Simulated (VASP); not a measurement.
# K in VASP: single point with PBEsol

Aim: the single point of K with PBEsol.

All numbers are computed with VASP 6.6.1; they aren't measurements. Logs are shortened: lines on timing, memory, paths and dates and some standing lists are left out, and cuts for length are marked.

### Step 1. The cell of the first run

The cell holds a sublattice, 1 atom: a = 3.992 Å, b = 3.992 Å, c = 3.992 Å, α = 90.00°, β = 90.00°, γ = 90.00°.

### Step 2. Single point, PBEsol

The input, INCAR:

```
ALGO = Normal
EDIFF = 1E-6
ENCUT = 400
GGA = PS
GGA_COMPAT = F
ISIF = 2
ISMEAR = 0
LASPH = T
LCHARG = F
LREAL = F
LWAVE = F
NBANDS = 10
NELM = 120
PREC = Accurate
SIGMA = 0.1
```

The input, KPOINTS:

```
k-points
0
Gamma
  6 6 6
```

The input, POSCAR:

```
K
1.0
    3.9915770000      0.0000000000      0.0000000000
    0.0000000000      3.9915770000      0.0000000000
    0.0000000000      0.0000000000      3.9915770000
K
1
Direct
    0.0000000000      0.0000000000      0.0000000000
```

Potentials or basis: VASP PAW PBE potentials, release 64 (K_sv).

On the command line:

```
> cat potpaw_PBE.64/K_sv/POTCAR > POTCAR
> mpirun -np 1 vasp_std > vasp.out
```

OUTCAR:

```text
EDIFF = 1E-6
   ENCUT = 400
   GGA = PS
   ISIF = 2
   ISMEAR = 0
   LASPH = T
   LREAL = F
   NELM = 120
   PREC = Accurate

 ion  position               nearest neighbor table
   1  0.000  0.000  0.000-

  LATTYP: Found a simple cubic cell.
 ALAT       =     3.9915770000

  Lattice vectors:

 A1 = (   3.9915770000,   0.0000000000,   0.0000000000)
 A2 = (   0.0000000000,   3.9915770000,   0.0000000000)
 A3 = (   0.0000000000,   0.0000000000,   3.9915770000)

Analysis of symmetry for initial positions (statically):
=====================================================================
 Subroutine PRICEL returns:
 Original cell was already a primitive cell.

 Routine SETGRP: Setting up the symmetry group for a
 simple cubic supercell.

 Subroutine GETGRP returns: Found 48 space group operations
 (whereof 48 operations were pure point group operations)
 out of a pool of 48 trial point group operations.

The static configuration has the point symmetry O_h .

Analysis of symmetry for dynamics (positions and initial velocities):
=====================================================================
 Subroutine PRICEL returns:
 Original cell was already a primitive cell.

 Routine SETGRP: Setting up the symmetry group for a
 simple cubic supercell.

 Subroutine GETGRP returns: Found 48 space group operations
 (whereof 48 operations were pure point group operations)
 out of a pool of 48 trial point group operations.

The dynamic configuration has the point symmetry O_h .

 Subroutine INISYM returns: Found 48 space group operations
 (whereof 48 operations are pure point group operations),
 and found     1 'primitive' translations

----------------------------------------------------------------------------------------

                                     Primitive cell

  volume of cell :      63.5965

  direct lattice vectors                    reciprocal lattice vectors
     3.991577000  0.000000000  0.000000000     0.250527548  0.000000000  0.000000000
     0.000000000  3.991577000  0.000000000     0.000000000  0.250527548  0.000000000
     0.000000000  0.000000000  3.991577000     0.000000000  0.000000000  0.250527548

  length of vectors
     3.991577000  3.991577000  3.991577000     0.250527548  0.250527548  0.250527548

  position of ions in fractional coordinates (direct lattice)
     0.000000000  0.000000000  0.000000000

  ion indices of the primitive-cell ions
   primitive index   ion index
                 1           1

----------------------------------------------------------------------------------------

 KPOINTS: k-points

Automatic generation of k-mesh.
 Grid dimensions read from file:
 generate k-points for:    6    6    6

 Generating k-lattice:

  Cartesian coordinates                     Fractional coordinates (reciprocal lattice)
     0.041754591  0.000000000  0.000000000     0.166666667  0.000000000  0.000000000
     0.000000000  0.041754591  0.000000000     0.000000000  0.166666667  0.000000000
     0.000000000  0.000000000  0.041754591     0.000000000  0.000000000  0.166666667

  Length of vectors
     0.041754591  0.041754591  0.041754591

  Shift w.r.t. Gamma in fractional coordinates (k-lattice)
     0.000000000  0.000000000  0.000000000

 Subroutine IBZKPT returns following result:
 ===========================================

 Found     20 irreducible k-points:

 Following reciprocal coordinates:
            Coordinates               Weight
  0.000000  0.000000  0.000000      1.000000
  0.166667  0.000000  0.000000      6.000000
  0.333333  0.000000  0.000000      6.000000
  0.500000  0.000000  0.000000      3.000000
  0.166667  0.166667  0.000000     12.000000
  0.333333  0.166667  0.000000     24.000000
[... 12 lines left out ...]
  0.500000  0.500000  0.333333      6.000000
  0.500000  0.500000  0.500000      1.000000
   k-points           NKPTS =     20   k-points in BZ     NKDIM =     20   number of bands    NBANDS=     10
   number of dos      NEDOS =    301   number of ions     NIONS =      1
   total plane-waves  NPLWV =  21952
   dimension x,y,z NGX =    28 NGY =   28 NGZ =   28
   dimension x,y,z NGXF=    56 NGYF=   56 NGZF=   56
   ions per type =               1
   NGX,Y,Z   is equivalent  to a cutoff of  11.66, 11.66, 11.66 a.u.
   NGXF,Y,Z  is equivalent  to a cutoff of  23.32, 23.32, 23.32 a.u.
 SYSTEM =  unknown system
   PREC   = accura    normal or accurate (medium, high low for compatibility)
   ISTART =      0    job   : 0-new  1-cont  2-samecut
   ICHARG =      2    charge: 1-file 2-atom 10-const
   ISPIN  =      1    spin polarized calculation?
   LNONCOLLINEAR =      F non collinear calculations
   LSORBIT =      F    spin-orbit coupling
   LASPH  =      T    aspherical Exc in radial PAW
   ENCUT  =  400.0 eV  29.40 Ry    5.42 a.u.   6.51  6.51  6.51*2*pi/ulx,y,z
   NELM   =    120;   NELMIN=  2; NELMDL= -5     # of ELM steps
   EDIFF  = 0.1E-05   stopping-criterion for ELM
   LREAL  =      F    real-space projection
   EDIFFG = 0.1E-04   stopping-criterion for IOM
   NSW    =      0    number of steps for IOM
   IBRION =     -1    ionic relax: 0-MD 1-quasi-New 2-CG
   NFREE  =      0    steps in history (QN), initial steepest desc. (CG)
   ISIF   =      2    stress and relaxation
   ISYM   =      2    0-nonsym 1-usesym 2-fastsym
   POTIM  = 0.5000    time-step for ionic-motion
   TEBEG  =    0.0;   TEEND  =   0.0 temperature during run
   PSTRESS=    0.0 pullay stress
   NELECT =       9.0000    total number of electrons
   NUPDOWN=      -1.0000    fix difference up-down
   EMIN   =  10.00;   EMAX   =-10.00  energy-range for DOS
   EFERMI =   0.00;   METHOD = LEGACY
   ISMEAR =     0;   SIGMA  =   0.10  broadening in eV -4-tet -1-fermi 0-gaus
   EFERMI_NEDOS =   21; number of points for ismear=-14 and -15
   IALGO  =     38    algorithm
   IMIX   =      4    mixing-type and parameters
     AMIX     =   0.40;   BMIX     =  1.00
     AMIX_MAG =   1.60;   BMIX_MAG =  1.00
  volume/ion in A,a.u.               =      63.60       429.17
  Fermi-wavevector in a.u.,A,eV,Ry     =   0.853122  1.612167  9.902554  0.727817
  Thomas-Fermi vector in A             =   1.969516
   LORBIT       =      0    0 simple, 1 ext, 2 COOP (PROOUT), +10 PAW based schemes
   GGA     = PS    functional components
   LHFCALC =     F    Hartree Fock is set to
   AEXX    =    0.0000 exact exchange contribution
   IVDW    =     0    specifies the selected vdW correction
   LEPSILON=     F    determine dielectric tensor
   LRPA    =     F    only Hartree local field effects (RPA)
 non-spin polarized calculation
 Gauss-broadening in eV      SIGMA  =   0.10
  energy-cutoff  :      400.00
  volume of cell :       63.60
 maximum number of plane-waves:      1189
 NGX is ok and might be reduce to    28

 number of electron       8.9999999 magnetization

 Free energy of the ion-electron system (eV)
  ---------------------------------------------------
  ext. energy  EPLUGINS =         0.00000000
  ---------------------------------------------------
  free energy    TOTEN  =        -0.99680771 eV

  energy without entropy =       -0.98985781  energy(sigma->0) =       -0.99333276

 E-fermi :   0.2632     XC(G=0):  -6.0685

 val. band max:        0.2597678165   @ k =   0.3333   0.3333   0.1667
 cond. band min:       0.3929695765   @ k =   0.5000   0.0000   0.0000
 fundamental gap:      0.1332017600
 Fermi energy:         0.2631838019

 k-point     1 :       0.0000    0.0000    0.0000
  band No.  band energies     occupation
      1     -31.9336      2.00000
      2     -15.4012      2.00000
      3     -15.4012      2.00000
      4     -15.4012      2.00000
      5      -2.1748      2.00000
      6       3.0880      0.00000
      7       3.0880      0.00000
      8       6.8796      0.00000
      9       6.8796      0.00000
     10       6.8796      0.00000

 k-point     2 :       0.1667    0.0000    0.0000
  band No.  band energies     occupation
      1     -31.9307      2.00000
      2     -15.4463      2.00000
      3     -15.3973      2.00000
      4     -15.3973      2.00000
      5      -1.8677      2.00000
      6       2.8727      0.00000
      7       3.2305      0.00000
      8       6.0985      0.00000
      9       6.0985      0.00000
     10       6.7330      0.00000

 k-point     3 :       0.3333    0.0000    0.0000
  band No.  band energies     occupation
      1     -31.9250      2.00000
      2     -15.5349      2.00000
      3     -15.3895      2.00000
      4     -15.3895      2.00000
      5      -1.0023      2.00000
      6       1.7960      0.00000
      7       3.5653      0.00000
      8       5.3854      0.00000
      9       5.3854      0.00000
     10       6.8978      0.00000

 k-point     4 :       0.5000    0.0000    0.0000
  band No.  band energies     occupation
      1     -31.9222      2.00000
      2     -15.5784      2.00000
      3     -15.3857      2.00000
      4     -15.3857      2.00000
      5       0.2002      1.62698
      6       0.3930      0.06644
      7       3.7694      0.00000
      8       5.1296      0.00000
      9       5.1296      0.00000
     10       7.0519      0.00000
[... 170 lines left out ...]
 k-point    18 :       0.5000    0.3333    0.3333
  band No.  band energies     occupation
      1     -31.9057      2.00000
      2     -15.5425      2.00000
      3     -15.4986      2.00000
      4     -15.4951      2.00000
      5       1.5172      0.00000
      6       2.2669      0.00000
      7       2.8781      0.00000
      8       4.5676      0.00000
      9       4.7473      0.00000
     10       5.2822      0.00000

 k-point    19 :       0.5000    0.5000    0.3333
  band No.  band energies     occupation
      1     -31.9030      2.00000
      2     -15.5367      2.00000
      3     -15.5367      2.00000
      4     -15.4917      2.00000
      5       1.9463      0.00000
      6       2.5271      0.00000
      7       2.5271      0.00000
      8       4.3260      0.00000
      9       5.4533      0.00000
     10       5.4534      0.00000

 k-point    20 :       0.5000    0.5000    0.5000
  band No.  band energies     occupation
      1     -31.9002      2.00000
      2     -15.5311      2.00000
      3     -15.5311      2.00000
      4     -15.5311      2.00000
      5       2.4376      0.00000
      6       2.4376      0.00000
      7       2.4376      0.00000
      8       4.8040      0.00000
      9       5.4327      0.00000
     10       5.4327      0.00000

------------------------ aborting loop because EDIFF is reached ----------------------------------------

  FORCE on cell =-STRESS in cart. coord.  units (eV):
  Direction    XX          YY          ZZ          XY          YZ          ZX
  --------------------------------------------------------------------------------------
  -------------------------------------------------------------------------------------
  Total        0.2724258      0.2724258      0.2724258     -0.0000000     -0.0000000     -0.0000000
  in kB        6.8631777      6.8631777      6.8631777     -0.0000000     -0.0000000     -0.0000000
  external PRESSURE =       6.8631777 kB  Pullay stress =       0.0000000 kB

 VOLUME and BASIS-vectors are now :
 -----------------------------------------------------------------------------
  energy-cutoff  :      400.00
  volume of cell :       63.60
      direct lattice vectors                 reciprocal lattice vectors
     3.991577000  0.000000000  0.000000000     0.250527548  0.000000000  0.000000000
     0.000000000  3.991577000  0.000000000     0.000000000  0.250527548  0.000000000
     0.000000000  0.000000000  3.991577000     0.000000000  0.000000000  0.250527548

 POSITION                                       TOTAL-FORCE (eV/Angst)
 -----------------------------------------------------------------------------------
      0.00000      0.00000      0.00000         0.000000      0.000000      0.000000
 -----------------------------------------------------------------------------------
    total drift:                               -0.000000     -0.000000     -0.000000

  FREE ENERGIE OF THE ION-ELECTRON SYSTEM (eV)
  ---------------------------------------------------
  free  energy   TOTEN  =        -0.9968077141 eV

  energy  without entropy=       -0.9898578110  energy(sigma->0) =       -0.99333276
```

It took 10 s on 1 thread of AMD EPYC 7R43 (Zen 3), shared host; peak memory 0.11 GiB.

Results:

```
Free energy            : -0.9968 eV
Pressure               : 0.7 GPa
Band gap on the k mesh : zero (an odd number of electrons rules out a gap without spin polarisation)
```

Levels at points of the mesh, in eV from the Fermi level:
| k point | band 2 | band 3 | band 4 | band 5 | band 6 | band 7 |
| --- | --- | --- | --- | --- | --- | --- |
| (0.00, 0.00, 0.00) | -15.66 | -15.66 | -15.66 | -2.44 | 2.82 | 2.82 |
| (0.50, 0.00, 0.00) | -15.84 | -15.65 | -15.65 | -0.06 | 0.13 | 3.51 |
| (0.50, 0.50, 0.00) | -15.82 | -15.82 | -15.63 | 0.87 | 2.33 | 2.52 |
| (0.50, 0.50, 0.50) | -15.79 | -15.79 | -15.79 | 2.17 | 2.17 | 2.17 |

Caveat: the PAW data sets were made with another functional, which shifts forces and pressure a little.

The gap in the log of VASP goes by the Fermi energy; the results here count the filled bands.